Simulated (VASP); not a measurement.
# Al2O3 (R3m) in VASP: notebook, part 3 of 3

VASP 6.6.1. Earlier steps stand in the parts before.

### 4 Single point, LDA

This run uses another cell than the first one, of 8.41 Å³/atom.

Contents of INCAR:

```
SYSTEM = Al2O3
PREC = Accurate
ENCUT = 600
EDIFF = 1E-6
ISMEAR = 0
SIGMA = 0.02
LREAL = .FALSE.
LASPH = .TRUE.
NELM = 120
ALGO = Normal
ISIF = 2
LWAVE = .FALSE.
LCHARG = .TRUE.
LELF = .TRUE.
LVHAR = .TRUE.
NBANDS = 20
GGA_COMPAT = .FALSE.
```

Contents of KPOINTS:

```
Automatic mesh
0
G
  8 8 8
  0 0 0
```

Contents of POSCAR:

```
Al2O3
1.0
    1.4508149000      0.8376282667      5.7667140000
   -1.4508149000      0.8376282667      5.7667140000
    0.0000000000     -1.6752575000      5.7667140000
Al O
2 3
Direct
    0.8070610000      0.8070610000      0.8070610000
    0.3067400000      0.3067400000      0.3067400000
    0.9718270000      0.9718270000      0.9718270000
    0.4178760000      0.4178760000      0.4178760000
    0.1934950000      0.1934950000      0.1934950000
```

Potentials or basis: VASP PAW LDA potentials, release 64 (Al, O).

Launch:

```bash
$ cat potpaw_LDA.64/Al/POTCAR potpaw_LDA.64/O/POTCAR > POTCAR
$ mpirun -np 1 vasp_std > vasp.out
```

OUTCAR:

```text
SYSTEM = Al2O3
   PREC = Accurate
   ENCUT = 600
   EDIFF = 1E-6
   ISMEAR = 0
   LREAL = .FALSE.
   LASPH = .TRUE.
   NELM = 120
   ISIF = 2

 ion  position               nearest neighbor table
   1  0.807  0.807  0.807-   5 1.91   5 1.91   5 1.91   4 1.93   4 1.93   4 1.93   2 3.33   2 3.33
                             2 3.33   2 3.34   2 3.34   2 3.34
   2  0.307  0.307  0.307-   3 1.68   3 1.68   3 1.68   4 1.92   5 1.96   1 3.33   1 3.33   1 3.33
                             1 3.34   1 3.34   1 3.34
   3  0.972  0.972  0.972-   2 1.68   2 1.68   2 1.68
   4  0.418  0.418  0.418-   2 1.92   1 1.93   1 1.93   1 1.93
   5  0.193  0.193  0.193-   1 1.91   1 1.91   1 1.91   2 1.96

  LATTYP: Found a trigonal (rhomboedric) cell.
 ALAT       =     6.0051207602
 COS(alpha) =     0.8832624240

  Lattice vectors:

 A1 = (   1.4508149000,   0.8376282667,   5.7667140000)
 A2 = (  -1.4508149000,   0.8376282667,   5.7667140000)
 A3 = (   0.0000000000,  -1.6752575000,   5.7667140000)

Analysis of symmetry for initial positions (statically):
=====================================================================
 Subroutine PRICEL returns:
 Original cell was already a primitive cell.

 Routine SETGRP: Setting up the symmetry group for a
 trigonal (rhombohedral) supercell.

 Subroutine GETGRP returns: Found  6 space group operations
 (whereof  6 operations were pure point group operations)
 out of a pool of 12 trial point group operations.

The static configuration has the point symmetry C_3v.

Analysis of symmetry for dynamics (positions and initial velocities):
=====================================================================
 Subroutine PRICEL returns:
 Original cell was already a primitive cell.

 Routine SETGRP: Setting up the symmetry group for a
 trigonal (rhombohedral) supercell.

 Subroutine GETGRP returns: Found  6 space group operations
 (whereof  6 operations were pure point group operations)
 out of a pool of 12 trial point group operations.

[... 127 lines left out ...]
  volume/ion in A,a.u.               =       8.41        56.75
  Fermi-wavevector in a.u.,A,eV,Ry     =   1.357993  2.566235 25.091115  1.844145
  Thomas-Fermi vector in A             =   2.484864
   LORBIT       =      0    0 simple, 1 ext, 2 COOP (PROOUT), +10 PAW based schemes
   GGA     = CA    functional components
   LHFCALC =     F    Hartree Fock is set to
   AEXX    =    0.0000 exact exchange contribution
   IVDW    =     0    specifies the selected vdW correction
   LEPSILON=     F    determine dielectric tensor
   LRPA    =     F    only Hartree local field effects (RPA)
 non-spin polarized calculation
 Gauss-broadening in eV      SIGMA  =   0.02
  energy-cutoff  :      600.00
  volume of cell :       42.05
 maximum number of plane-waves:      1422
   NGX = 23   NGY = 23   NGZ = 23

 number of electron      24.0000000 magnetization

 Free energy of the ion-electron system (eV)
  ---------------------------------------------------
  ext. energy  EPLUGINS =         0.00000000
  ---------------------------------------------------
  free energy    TOTEN  =       -40.79587954 eV

  energy without entropy =      -40.79587954  energy(sigma->0) =      -40.79587954

 E-fermi :   6.9523     XC(G=0): -12.1664

 val. band max:        6.7650541833   @ k =   0.0000   0.0000   0.0000
 cond. band min:      11.7325621689   @ k =   0.0000   0.0000   0.0000
 fundamental gap:      4.9675079856
 Fermi energy:         6.9522957636

 k-point     1 :       0.0000    0.0000    0.0000
  band No.  band energies     occupation
      1     -13.4781      2.00000
      2     -11.5180      2.00000
      3     -10.1102      2.00000
      4       1.4936      2.00000
      5       1.7997      2.00000
      6       2.4705      2.00000
[... 541 lines left out ...]
     19      21.5533      0.00000
     20      21.7246      0.00000

 [... further k-points ...]

------------------------ aborting loop because EDIFF is reached ----------------------------------------

  FORCE on cell =-STRESS in cart. coord.  units (eV):
  Direction    XX          YY          ZZ          XY          YZ          ZX
  --------------------------------------------------------------------------------------
  -------------------------------------------------------------------------------------
  Total        5.8699702      5.8699732      0.6881922      0.0000000     -0.0000000      0.0000000
  in kB      223.6677233    223.6678385     26.2226863      0.0000000     -0.0000015      0.0000000
  external PRESSURE =     157.8527493 kB  Pullay stress =       0.0000000 kB

 VOLUME and BASIS-vectors are now :
 -----------------------------------------------------------------------------
  energy-cutoff  :      600.00
  volume of cell :       42.05
      direct lattice vectors                 reciprocal lattice vectors
     1.450814900  0.837628267  5.766714000     0.344633902  0.198974425  0.057803005
    -1.450814900  0.837628267  5.766714000    -0.344633902  0.198974425  0.057803005
     0.000000000 -1.675257500  5.766714000     0.000000000 -0.397948850  0.057802972

 POSITION                                       TOTAL-FORCE (eV/Angst)
 -----------------------------------------------------------------------------------
      0.00000     -0.00000     13.96227         0.000000      0.000000     -0.163776
      0.00000     -0.00000      5.30665         0.000000     -0.000000      0.086834
      0.00000     -0.00000     16.81275         0.000000      0.000000     -0.018153
      0.00000     -0.00000      7.22931         0.000000      0.000000     -0.287187
      0.00000     -0.00000      3.34749         0.000000     -0.000000      0.382283
 -----------------------------------------------------------------------------------
    total drift:                               -0.000000      0.000032     -0.000235

  FREE ENERGIE OF THE ION-ELECTRON SYSTEM (eV)
  ---------------------------------------------------
  free  energy   TOTEN  =       -40.7958795378 eV

  energy  without entropy=      -40.7958795378  energy(sigma->0) =      -40.79587954
```

OSZICAR:

```text
N       E                     dE             d eps       ncg     rms          rms(c)
DAV:   1     0.875144428565E+02    0.87514E+02   -0.13781E+04  2600   0.126E+03
DAV:   2    -0.410744769205E+02   -0.12859E+03   -0.12565E+03  3016   0.259E+02
DAV:   3    -0.457789864308E+02   -0.47045E+01   -0.46905E+01  3480   0.482E+01
DAV:   4    -0.458009250669E+02   -0.21939E-01   -0.21936E-01  3188   0.367E+00
DAV:   5    -0.458010747626E+02   -0.14970E-03   -0.14969E-03  3340   0.302E-01    0.135E+01
DAV:   6    -0.409417617649E+02    0.48593E+01   -0.14063E+01  3036   0.268E+01    0.518E+00
DAV:   7    -0.408542611571E+02    0.87501E-01   -0.46007E-01  3188   0.442E+00    0.240E+00
DAV:   8    -0.408047787025E+02    0.49482E-01   -0.31913E-02  3308   0.173E+00    0.874E-01
DAV:   9    -0.407958163555E+02    0.89623E-02   -0.85382E-03  3476   0.811E-01    0.166E-01
DAV:  10    -0.407958891473E+02   -0.72792E-04   -0.48665E-04  2976   0.172E-01    0.657E-02
DAV:  11    -0.407958796138E+02    0.95335E-05   -0.35661E-05  3300   0.581E-02    0.338E-02
DAV:  12    -0.407958796537E+02   -0.39845E-07   -0.14459E-05  3224   0.336E-02    0.663E-03
DAV:  13    -0.407958795378E+02    0.11586E-06   -0.15590E-06  2240   0.115E-02
   1 F= -.40795880E+02 E0= -.40795880E+02  d E =-.189633E-42
```

Run time: 2.1 min. Hardware: 1 thread of Intel Xeon 8481C, shared host; peak memory 0.27 GiB.

What came out:

- Free energy: -40.7959 eV
- Pressure: 15.8 GPa
- Largest force: 0.382 eV/Å
- Band gap on the k mesh: 4.97 eV

Forces on the atoms (eV/Å):
```
Al   0.000  0.000 -0.164
Al   0.000  0.000  0.087
O    0.000  0.000 -0.018
O    0.000  0.000 -0.287
O    0.000  0.000  0.382
```

Caveat: the stress differs along the axes, from 3 to 22 GPa.

### 5 Single point, LDA

This run uses another cell than the first one, of 9.30 Å³/atom.

Contents of INCAR:

```
PREC = Accurate
ENCUT = 600
EDIFF = 1E-6
ISMEAR = 0
SIGMA = 0.02
LREAL = False
LASPH = True
NELM = 120
ALGO = Normal
ISIF = 2
LWAVE = False
LCHARG = False
GGA = CA
NBANDS = 20
GGA_COMPAT = False
```

Contents of KPOINTS:

```
regular mesh
0
Gamma
  8 8 8
```

Edit POSCAR of step 4 so:

```diff
@@ -2,5 +2,5 @@
 1.0
-    1.4508149000      0.8376282667      5.7667140000
-   -1.4508149000      0.8376282667      5.7667140000
-    0.0000000000     -1.6752575000      5.7667140000
+    1.5258570500      0.8809538667      5.7667140000
+   -1.5258570500      0.8809538667      5.7667140000
+    0.0000000000     -1.7619087500      5.7667140000
 Al O
```

Launch:

```bash
$ cat potpaw_LDA.64/Al/POTCAR potpaw_LDA.64/O/POTCAR > POTCAR
$ mpirun -np 1 vasp_std > vasp.out
```

Run time: 5.3 min. Hardware: 1 thread of Intel Xeon 8481C, shared host; peak memory 0.26 GiB.

The run converged. Its results:

| Property | Result |
| --- | --- |
| Free energy | -40.9012 eV |
| Pressure | -10.8 GPa |
| Largest force | 0.134 eV/Å |
| Band gap on the k mesh | 3.87 eV |

Forces on the atoms (eV/Å):
```
Al   0.000  0.000  0.050
Al   0.000  0.000 -0.033
O    0.000  0.000 -0.004
O    0.000  0.000  0.122
O    0.000  0.000 -0.134
```

Stress tensor (GPa, compression positive):
```
-12.55   0.00   0.00
  0.00 -12.55   0.00
  0.00   0.00  -7.23
```

Levels at points of the mesh, in eV from the valence-band top:
```
           k point  band 8  band 9  band 10  band 11  band 12  band 13  band 14  band 15  band 16  band 17
(0.00, 0.00, 0.00)   -1.95   -1.95    -1.08    -1.08     0.00     3.87     7.24     7.39    11.85    11.85
(0.50, 0.00, 0.00)   -2.95   -2.91    -2.33    -1.13    -0.80     6.58     7.60     9.12    11.17    12.03
(0.50, 0.50, 0.00)   -2.56   -2.55    -2.30    -1.44    -1.14     6.36     7.77     8.69    11.40    12.17
(0.50, 0.50, 0.50)   -1.86   -1.86    -1.75    -1.15    -1.15     5.40     6.00     7.20    11.79    11.79
```

Caveat: the stress differs along the axes, from -13 to -7 GPa.

### 6 The runs side by side

| cell | gap on the mesh (eV) | pressure (GPa) | largest force (eV/Å) |
| --- | --- | --- | --- |
| a = 6.038 Å, angles 29.8°, 5 atoms | 3.54 | -17.0 | 0.24 |
| a = 6.013 Å, angles 28.4°, 5 atoms | 4.59 | 5.4 | 0.18 |
| a = 6.005 Å, angles 28.0°, 5 atoms | 4.97 | 15.8 | 0.38 |
| a = 6.030 Å, angles 29.3°, 5 atoms | 3.87 | -10.8 | 0.13 |

Alike in all rows: task single point; level LDA; potentials or basis VASP PAW LDA potentials, release 64 (Al, O); no spin polarisation; k mesh 8 × 8 × 8; cutoff (eV) 600; smearing gaussian 0.02 eV.

Caveats: the stress differs along the axes, from -21 to -10 GPa (at least some runs); the stress differs along the axes, from -1 to 9 GPa (at least some runs); the stress differs along the axes, from 3 to 22 GPa (at least some runs); the stress differs along the axes, from -13 to -7 GPa (at least some runs).

Total energies depend on the potentials used, so only differences within one code and one set of settings carry meaning.
